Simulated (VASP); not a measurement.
# Si10H4F in VASP: a series of runs, part 2 of 2

VASP 6.6.1. Earlier steps stand in the parts before.

### 4 Single point, PBE

Contents of INCAR:

```
PREC = Accurate ; ENCUT = 520
EDIFF = 1E-6 ; ISMEAR = -1
SIGMA = 0.05 ; LREAL = F
LASPH = T ; NELM = 120
ALGO = Normal ; ISIF = 2
LWAVE = F ; LCHARG = F
GGA = PE ; NBANDS = 72
GGA_COMPAT = F ; NELMDL = -8
```

Contents of KPOINTS:

```
regular mesh
0
Gamma
  2 2 1
```

Contents of POSCAR:

```
Si10H4F
1.0
    7.6791800000      0.0000000000      0.0000000000
    0.0000000000      7.6791800000      0.0000000000
    0.0000000000      0.0000000000     19.2555000000
H Si F
8 20 2
Direct
    0.4093926695      0.0000000000      0.0519332139
    0.0906086327      0.0000000000      0.0519332139
    0.9093939718      0.0000000000      0.0519332139
    0.5906099349      0.0000000000      0.0519332139
    0.4093926695      0.5000013022      0.0519332139
    0.0906086327      0.5000013022      0.0519332139
    0.9093939718      0.5000013022      0.0519332139
    0.5906099349      0.5000013022      0.0519332139
    0.2500006511      0.0000000000      0.0968814105
    0.7500019533      0.0000000000      0.0968814105
    0.2500006511      0.5000013022      0.0968814105
    0.7500019533      0.5000013022      0.0968814105
    0.2265476262      0.2540114960      0.1578354236
    0.7160399939      0.2347255827      0.1670795357
    0.2863586998      0.7544164872      0.1586819350
    0.8074429822      0.7563177318      0.1639064163
   -0.0260574697      0.1703957975      0.2389862637
    0.4560773416      0.1998130009      0.2268806315
    0.0495365391      0.8476816535      0.2440653320
    0.5465687743      0.7419021302      0.2296902184
    0.0080477343     -0.1870121549      0.3713224793
    0.5223604604     -0.0074747564      0.3104411727
    0.1483621949      0.4050953357      0.3671262756
    0.4411668954      0.4665992984      0.2828178962
    0.2635437638     -0.0515680060      0.3985406767
    0.7991217812      0.0754507643      0.3605723040
    0.2320039379      0.1465781503      0.4778946275
    0.6622061210      0.3965267125      0.3925995170
    0.5244961051      0.2995632346      0.4876269118
    1.1577538227      0.1997609120      0.5673028485
```

Potentials or basis: VASP PAW PBE potentials, release 64 (H, Si, F).

Command:

```
$ cat potpaw_PBE.64/H/POTCAR potpaw_PBE.64/Si/POTCAR potpaw_PBE.64/F/POTCAR > POTCAR
$ mpirun -np 1 vasp_std > vasp.out
```

OUTCAR:

```text
PREC = Accurate
   ENCUT = 520
   EDIFF = 1E-6
   ISMEAR = -1
   LREAL = F
   LASPH = T
   NELM = 120
   ISIF = 2
   GGA = PE
   NELMDL = -8

 ion  position               nearest neighbor table
   1  0.409  0.000  0.052-   9 1.50
   2  0.091  0.000  0.052-   9 1.50
   3  0.909  0.000  0.052-  10 1.50
   4  0.591  0.000  0.052-  10 1.50
   5  0.409  0.500  0.052-  11 1.50
   6  0.091  0.500  0.052-  11 1.50
[... 521 lines left out ...]
  -------------------------------------------------------------------------------------
  Total       -2.2982878     -5.7087614    -17.2252073      0.0552308      3.8107427      7.8175495
  in kB       -3.2428772     -8.0550452    -24.3047157      0.0779305      5.3769464     11.0305388
  external PRESSURE =     -11.8675460 kB  Pullay stress =       0.0000000 kB

 VOLUME and BASIS-vectors are now :
 -----------------------------------------------------------------------------
  energy-cutoff  :      520.00
  volume of cell :     1135.49
      direct lattice vectors                 reciprocal lattice vectors
     7.679180000  0.000000000  0.000000000     0.130222237  0.000000000  0.000000000
     0.000000000  7.679180000  0.000000000     0.000000000  0.130222237  0.000000000
     0.000000000  0.000000000 19.255500000     0.000000000  0.000000000  0.051933214

 POSITION                                       TOTAL-FORCE (eV/Angst)
 -----------------------------------------------------------------------------------
      3.14380      0.00000      1.00000        -0.507886      0.243573     -0.188265
      0.69580      0.00000      1.00000         0.536554     -0.349609     -0.194485
      6.98340      0.00000      1.00000        -0.517640      0.268971     -0.130912
      4.53540      0.00000      1.00000         0.526624     -0.373258     -0.112179
      3.14380      3.83960      1.00000        -0.490247     -0.176864     -0.070917
      0.69580      3.83960      1.00000         0.558230      0.145574     -0.062062
[... 22 lines left out ...]
      4.02770      2.30040      9.38950        -0.127566      0.067626     -1.754161
      1.21142      1.53400     10.92370         0.985165     -1.168273     -3.324486
 -----------------------------------------------------------------------------------
    total drift:                                0.000120     -0.000221      0.000849

  FREE ENERGIE OF THE ION-ELECTRON SYSTEM (eV)
  ---------------------------------------------------
  free  energy   TOTEN  =      -130.2733319652 eV

  energy  without entropy=     -130.1917366565  energy(sigma->0) =     -130.23253431
```

It took 19 min on 1 thread of Oxide Virtual Turin-like, shared host; peak memory 1.1 GiB.

What came out:

| Item | Value |
| --- | --- |
| Free energy | -130.2733 eV |
| Largest force | 4.966 eV/Å |
| Band gap on the k mesh | 0.02 eV |

Forces on the atoms (eV/Å):
```
H   -0.508  0.244 -0.188
H    0.537 -0.350 -0.194
H   -0.518  0.269 -0.131
H    0.527 -0.373 -0.112
H   -0.490 -0.177 -0.071
H    0.558  0.146 -0.062
H   -0.630 -0.401 -0.132
H    0.496  0.339  0.049
Si  -0.207  0.477 -1.432
Si   0.035 -0.240 -0.744
Si  -0.153  0.787 -0.833
Si   0.458 -0.445  0.655
Si  -1.319 -1.227  1.285
Si   1.088  0.856 -0.030
Si  -0.208  0.056  2.194
Si  -0.426 -0.341  0.937
Si   0.072 -0.248  0.264
Si   0.869  0.761  0.593
Si  -0.301  0.139 -0.759
Si  -0.986 -0.207  0.583
Si  -0.665 -0.201 -0.553
Si  -0.253 -0.992  0.312
Si   0.367 -0.339 -0.301
Si   0.113  0.199  2.050
Si   1.174 -1.141 -1.557
Si   0.131  0.814 -0.491
Si  -0.008  3.971  2.982
Si  -0.611 -1.275  0.763
F   -0.128  0.068 -1.754
F    0.985 -1.168 -3.324
```

Caveat: the smearing spreads over this small gap; there is no dipole correction, which matters where the two faces differ.

### 5 Summary

```tsv
cell	gap on the mesh (eV)	largest force (eV/Å)
as given, atomic positions A	none	2.89
as given, atomic positions B	0.17	4.93
as given, atomic positions C	0.02	4.97
```

Alike in all rows: task single point; level PBE; potentials or basis VASP PAW PBE potentials, release 64 (H, Si, F); no spin polarisation; k mesh 2 × 2 × 1; cutoff (eV) 520; smearing fermi-dirac 0.05 eV.

Caveats: some runs use coarse meshes; there is no dipole correction, which matters where the two faces differ; the smearing spreads over this small gap (at least some runs).

Absolute energies hang on the potentials; compare differences alone.
